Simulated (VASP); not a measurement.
# Cs in VASP: single point with PBE

Aim: the single point of Cs with PBE.

All numbers are computed with VASP 6.6.1; they aren't measurements. Logs are shortened: lines on timing, memory, paths and dates and some standing lists are left out, and cuts for length are marked.

## 1. The cell of the first run

The cell holds a sublattice, 2 atoms: a = 8.624 Å, b = 8.624 Å, c = 8.624 Å, α = 60.00°, β = 60.00°, γ = 60.00°.

## 2. Single point, PBE

INCAR

```
SYSTEM = Cs
PREC     = Accurate       ! precision mode
ENCUT    = 400            ! plane-wave cutoff, eV
EDIFF    = 1E-6           ! SCF threshold, eV
ISMEAR   = 0              ! smearing method
SIGMA    = 0.1            ! smearing width, eV
LREAL    = .False.        ! projectors in reciprocal space
LASPH    = .True.         ! aspherical terms in the spheres
NELM     = 120            ! most SCF steps
ALGO     = Normal         ! electronic algorithm
ISIF     = 2              ! what is computed and relaxed
LWAVE    = .False.        ! write WAVECAR
LCHARG   = .True.         ! write CHGCAR
GGA      = PE             ! functional
LELF     = .True.         ! ELF
LVHAR    = .True.       
NBANDS   = 16             ! bands
GGA_COMPAT= .False.
```

KPOINTS

```
regular mesh
0
Gamma
  4 4 4
  0 0 0
```

POSCAR

```
Cs
1.0
    0.0000000000      6.0978290000      6.0978290000
    6.0978290000      0.0000000000      6.0978290000
    6.0978290000      6.0978290000      0.0000000000
Cs
2
Direct
    0.7500000000      0.7500000000      0.7500000000
    0.2500000000      0.2500000000      0.2500000000
```

Potentials or basis: VASP PAW PBE potentials, release 64 (Cs_sv).

On the command line:

```console
$ cat potpaw_PBE.64/Cs_sv/POTCAR > POTCAR
$ mpirun -np 1 vasp_std > vasp.out
```

OUTCAR:

```text
SYSTEM = Cs
   PREC = Accurate
   ENCUT = 400
   EDIFF = 1E-6
   ISMEAR = 0
   LREAL = .False.
   LASPH = .True.
   NELM = 120
   ISIF = 2
   GGA = PE

 ion  position               nearest neighbor table
   1  0.750  0.750  0.750-
   2  0.250  0.250  0.250-

  LATTYP: Found a face centered cubic cell.
 ALAT       =    12.1956580000

  Lattice vectors:

 A1 = (   0.0000000000,   6.0978290000,   6.0978290000)
 A2 = (   6.0978290000,   0.0000000000,   6.0978290000)
 A3 = (   6.0978290000,   6.0978290000,   0.0000000000)

Analysis of symmetry for initial positions (statically):
=====================================================================
 Subroutine PRICEL returns following result:

  LATTYP: Found a simple cubic cell.
 ALAT       =     6.0978290000

  Lattice vectors:

 A1 = (  -6.0978290000,   0.0000000000,   0.0000000000)
 A2 = (   0.0000000000,   0.0000000000,   6.0978290000)
 A3 = (   0.0000000000,   6.0978290000,   0.0000000000)

   2 primitive cells build up your supercell.

 Routine SETGRP: Setting up the symmetry group for a
 face centered cubic supercell.

 Subroutine GETGRP returns: Found 48 space group operations
 (whereof 48 operations were pure point group operations)
 out of a pool of 48 trial point group operations.

The static configuration has the point symmetry O_h .

Analysis of symmetry for dynamics (positions and initial velocities):
=====================================================================
 Subroutine PRICEL returns following result:

  LATTYP: Found a simple cubic cell.
 ALAT       =     6.0978290000

  Lattice vectors:

 A1 = (  -6.0978290000,   0.0000000000,   0.0000000000)
 A2 = (   0.0000000000,   0.0000000000,   6.0978290000)
 A3 = (   0.0000000000,   6.0978290000,   0.0000000000)

   2 primitive cells build up your supercell.

 Routine SETGRP: Setting up the symmetry group for a
 face centered cubic supercell.

 Subroutine GETGRP returns: Found 48 space group operations
 (whereof 48 operations were pure point group operations)
 out of a pool of 48 trial point group operations.

[... 70 lines left out ...]
   NGXF,Y,Z  is equivalent  to a cutoff of  21.59, 21.59, 21.59 a.u.
 SYSTEM =  Cs
   PREC   = accura    normal or accurate (medium, high low for compatibility)
   ISTART =      0    job   : 0-new  1-cont  2-samecut
   ICHARG =      2    charge: 1-file 2-atom 10-const
   ISPIN  =      1    spin polarized calculation?
   LNONCOLLINEAR =      F non collinear calculations
   LSORBIT =      F    spin-orbit coupling
   LASPH  =      T    aspherical Exc in radial PAW
   ENCUT  =  400.0 eV  29.40 Ry    5.42 a.u.  14.06 14.06 14.06*2*pi/ulx,y,z
   NELM   =    120;   NELMIN=  2; NELMDL= -5     # of ELM steps
   EDIFF  = 0.1E-05   stopping-criterion for ELM
   LREAL  =      F    real-space projection
   EDIFFG = 0.1E-04   stopping-criterion for IOM
   NSW    =      0    number of steps for IOM
   IBRION =     -1    ionic relax: 0-MD 1-quasi-New 2-CG
   NFREE  =      0    steps in history (QN), initial steepest desc. (CG)
   ISIF   =      2    stress and relaxation
   ISYM   =      2    0-nonsym 1-usesym 2-fastsym
   POTIM  = 0.5000    time-step for ionic-motion
   TEBEG  =    0.0;   TEEND  =   0.0 temperature during run
   PSTRESS=    0.0 pullay stress
   NELECT =      18.0000    total number of electrons
   NUPDOWN=      -1.0000    fix difference up-down
   EMIN   =  10.00;   EMAX   =-10.00  energy-range for DOS
   EFERMI =   0.00;   METHOD = LEGACY
   ISMEAR =     0;   SIGMA  =   0.10  broadening in eV -4-tet -1-fermi 0-gaus
   EFERMI_NEDOS =   21; number of points for ismear=-14 and -15
   IALGO  =     38    algorithm
   IMIX   =      4    mixing-type and parameters
     AMIX     =   0.40;   BMIX     =  1.00
     AMIX_MAG =   1.60;   BMIX_MAG =  1.00
  volume/ion in A,a.u.               =     226.74      1530.11
  Fermi-wavevector in a.u.,A,eV,Ry     =   0.558445  1.055308  4.243124  0.311861
  Thomas-Fermi vector in A             =   1.593471
   LORBIT       =      0    0 simple, 1 ext, 2 COOP (PROOUT), +10 PAW based schemes
   GGA     = PE    functional components
   LHFCALC =     F    Hartree Fock is set to
   AEXX    =    0.0000 exact exchange contribution
   IVDW    =     0    specifies the selected vdW correction
   LEPSILON=     F    determine dielectric tensor
   LRPA    =     F    only Hartree local field effects (RPA)
 non-spin polarized calculation
 Gauss-broadening in eV      SIGMA  =   0.10
  energy-cutoff  :      400.00
  volume of cell :      453.48
 maximum number of plane-waves:      8291
   NGX = 29   NGY = 29   NGZ = 29

 number of electron      18.0000002 magnetization

 Free energy of the ion-electron system (eV)
  ---------------------------------------------------
  ext. energy  EPLUGINS =         0.00000000
  ---------------------------------------------------
  free energy    TOTEN  =        -1.25688878 eV

  energy without entropy =       -1.24981994  energy(sigma->0) =       -1.25335436

 E-fermi :  -0.7005     XC(G=0):  -3.9422

 val. band max:       -0.9479211078   @ k =   0.5000   0.0000   0.0000
 cond. band min:      -0.6298409115   @ k =  -0.2500   0.5000   0.2500
 fundamental gap:      0.3180801963
 Fermi energy:        -0.7004774621

 k-point     1 :       0.0000    0.0000    0.0000
  band No.  band energies     occupation
      1     -25.1063      2.00000
      2     -25.1053      2.00000
      3     -11.8971      2.00000
      4     -11.8971      2.00000
      5     -11.8971      2.00000
      6     -11.8808      2.00000
[... 129 lines left out ...]
      3     -11.8999      2.00000
      4     -11.8999      2.00000
      5     -11.8892      2.00000
      6     -11.8892      2.00000
[... 8 lines left out ...]
     15       1.0395      0.00000
     16       1.0395      0.00000

------------------------ aborting loop because EDIFF is reached ----------------------------------------

  FORCE on cell =-STRESS in cart. coord.  units (eV):
  Direction    XX          YY          ZZ          XY          YZ          ZX
  --------------------------------------------------------------------------------------
  -------------------------------------------------------------------------------------
  Total       -0.8723574     -0.8723574     -0.8723574     -0.0000000     -0.0000000     -0.0000000
  in kB       -3.0821183     -3.0821183     -3.0821183     -0.0000000     -0.0000000     -0.0000000
  external PRESSURE =      -3.0821183 kB  Pullay stress =       0.0000000 kB

 VOLUME and BASIS-vectors are now :
 -----------------------------------------------------------------------------
  energy-cutoff  :      400.00
  volume of cell :      453.48
      direct lattice vectors                 reciprocal lattice vectors
     0.000000000  6.097829000  6.097829000    -0.081996396  0.081996396  0.081996396
     6.097829000  0.000000000  6.097829000     0.081996396 -0.081996396  0.081996396
     6.097829000  6.097829000  0.000000000     0.081996396  0.081996396 -0.081996396

 POSITION                                       TOTAL-FORCE (eV/Angst)
 -----------------------------------------------------------------------------------
      9.14674      9.14674      9.14674         0.000000     -0.000000      0.000000
      3.04891      3.04891      3.04891        -0.000000      0.000000     -0.000000
 -----------------------------------------------------------------------------------
    total drift:                                0.000000     -0.000000      0.000000

  FREE ENERGIE OF THE ION-ELECTRON SYSTEM (eV)
  ---------------------------------------------------
  free  energy   TOTEN  =        -1.2568887782 eV

  energy  without entropy=       -1.2498199394  energy(sigma->0) =       -1.25335436
```

OSZICAR:

```text
N       E                     dE             d eps       ncg     rms          rms(c)
DAV:   1     0.140144173358E+03    0.14014E+03   -0.45062E+03   256   0.594E+02
DAV:   2     0.235912107582E+02   -0.11655E+03   -0.11174E+03   384   0.131E+02
DAV:   3    -0.412596215497E+00   -0.24004E+02   -0.23790E+02   352   0.639E+01
DAV:   4    -0.124003312455E+01   -0.82744E+00   -0.82737E+00   320   0.138E+01
DAV:   5    -0.124724966647E+01   -0.72165E-02   -0.72163E-02   368   0.136E+00    0.183E-01
DAV:   6    -0.125155222981E+01   -0.43026E-02   -0.32592E-03   328   0.252E-01    0.139E-01
DAV:   7    -0.125643235736E+01   -0.48801E-02   -0.10791E-02   320   0.415E-01    0.455E-02
DAV:   8    -0.125668912614E+01   -0.25677E-03   -0.39589E-04   328   0.687E-02    0.230E-02
DAV:   9    -0.125687550250E+01   -0.18638E-03   -0.26610E-04   328   0.579E-02    0.134E-02
DAV:  10    -0.125688514144E+01   -0.96389E-05   -0.36648E-05   368   0.232E-02    0.337E-03
DAV:  11    -0.125688808545E+01   -0.29440E-05   -0.73416E-06   352   0.111E-02    0.150E-03
DAV:  12    -0.125688877823E+01   -0.69278E-06   -0.37453E-07   296   0.203E-03
   1 F= -.12568888E+01 E0= -.12533544E+01  d E =-.706884E-02
```

stdout:

```text
POSCAR found type information on POSCAR Cs
 POSCAR found :  1 types and       2 ions
 scaLAPACK will be used
 LDA part: xc-table for (Slater+PW92), standard interpolation
 POSCAR, INCAR and KPOINTS ok, starting setup
 FFT: planning ... GRIDC
 FFT: planning ... GRID_SOFT
 FFT: planning ... GRID
 WAVECAR not read
 entering main loop
```

It took 88 s on 1 thread of AMD EPYC 7R43 (Zen 3), shared host; peak memory 0.35 GiB.

Results:

```yaml
Free_energy: -1.2569 eV
Pressure: -0.3 GPa
Band_gap_on_the_k_mesh: zero (bands 9 and 10 overlap by 0.32 eV)
```

Caveat: spin-orbit coupling is left out, which moves the levels of the heavy elements.

The gap in the log of VASP goes by the Fermi energy; the results here count the filled bands.